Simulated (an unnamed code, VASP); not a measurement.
**Li5Ta3: VASP beside the unnamed code**

INCAR

```
PREC     = Accurate       # precision mode
ENCUT    = 600            # plane-wave cutoff, eV
EDIFF    = 1E-6           # SCF threshold, eV
ISMEAR   = 0              # smearing method
SIGMA    = 0.1            # smearing width, eV
LREAL    = F              # projectors in reciprocal space
LASPH    = T              # aspherical terms in the spheres
NELM     = 60             # most SCF steps
ALGO     = Fast           # electronic algorithm
ISIF     = 3              # what is computed and relaxed
LWAVE    = F              # write WAVECAR
LCHARG   = F              # write CHGCAR
GGA      = PE             # functional
IBRION   = 2              # ionic algorithm
NSW      = 90             # ionic steps
EDIFFG   = -0.04          # ionic threshold
```

Contents of KPOINTS:

```
Automatic mesh
0
Gamma
  4 4 4
```

POSCAR

```
Li5Ta3
1.0
   -2.9525348600      2.9525348600      2.9525348600
    2.9525348600     -2.9525348600      2.9525348600
    2.9525348600      2.9525348600     -2.9525348600
Li Ta
5 3
Direct
    0.0000000000      0.0000000000      0.0000000000
    0.0000000000      0.0000000000      0.5000000000
    0.0000000000      0.5000000000      0.0000000000
    0.5000000000      0.0000000000      0.0000000000
    0.5000000000      0.5000000000      0.5000000000
    0.0000000000      0.5000000000      0.5000000000
    0.5000000000      0.5000000000      0.0000000000
    0.5000000000      0.0000000000      0.5000000000
```

Input for the unnamed code:

```yaml
crystal:
  lattice:
    - [-2.95253486, 2.95253486, 2.95253486]
    - [2.95253486, -2.95253486, 2.95253486]
    - [2.95253486, 2.95253486, -2.95253486]
  atoms:
    - { symbol: Li, position: [0.0, 0.0, 0.0] }
    - { symbol: Li, position: [0.0, 0.0, 0.5] }
    - { symbol: Li, position: [0.0, 0.5, 0.0] }
    - { symbol: Li, position: [0.5, 0.0, 0.0] }
    - { symbol: Li, position: [0.5, 0.5, 0.5] }
    - { symbol: Ta, position: [0.0, 0.5, 0.5] }
    - { symbol: Ta, position: [0.5, 0.5, 0.0] }
    - { symbol: Ta, position: [0.5, 0.0, 0.5] }
basis:
  ecutwfc: 420
kpoints:
  mp_grid: { grid: [4, 4, 4] }
hamiltonian:
  xc: pbe
scf:
  occupations: { method: gaussian, width: 0.1 }
  lower_state_search: "off"
output:
  forces: true
  stress: true
  eigenvalues: true
relax:
  adjacent_minimum: "off"
  f_tol: 0.04
  max_steps: 70
  cell: { stress_tol: 0.4 }
```

Change from the starting cell: species swapped into the Fe5Co3 type (Im-3m, No. 229).

Alike in both runs: task relaxation of cell and atoms; functional PBE; k mesh 4 × 4 × 4; occupations gaussian, width 0.1 eV; no spin polarisation.

|  | VASP | unnamed code |
| --- | --- | --- |
| version | VASP 6.6.1 | unnamed code |
| potentials or method | VASP PAW PBE potentials, release 64 (Li_sv, Ta_pv), cutoff 600 eV | scalar-relativistic, plane waves, PAW |
| valence electrons in the cell | 48 | 54 |

|  | VASP | unnamed code | unnamed code less VASP |
| --- | --- | --- | --- |
| gap on the k mesh at the Fermi level, each at its own relaxed structure (eV) | none | none | - |
| relaxed volume (Å³/atom) | 15.32 | 15.35 | +0.023 |
| relaxed cell length with the largest relative difference (Å) | 5.420 | 5.423 | +0.0027 |

A gap of «none» marks a metal or a gap that the smearing closes. VASP's potentials hold 48 valence electrons a cell and the unnamed code's 54, so a difference there can come from the potentials and not from the codes.

The k mesh is coarse, so the values compare programs but aren't converged. Spin-orbit coupling is off throughout. Noted on VASP's run: the cutoff is short for stress, so the pressure is rough; the volume moved by over 15 %.

Time and hardware:

|  | VASP | unnamed code |
| --- | --- | --- |
| wall time | not given | 9.8 s |
| run on | 1 core | 1 thread |
| processor | Intel Xeon Platinum 8259CL (Skylake/Cascade Lake) | Arm Neoverse V2 |
| launch command | `mpirun -np 1 vasp_std > vasp.out` | `dft run input.yaml --threads 1 --pin off --max-ram 2048MiB --backend cpu --events-out ev --progress --plain --runs-dir out` |

Each run was timed once on a shared host, so it is rough. The unnamed code's time covers its whole relaxation, of 5 steps. The unnamed code was a development build. These times show the scale of the cost.
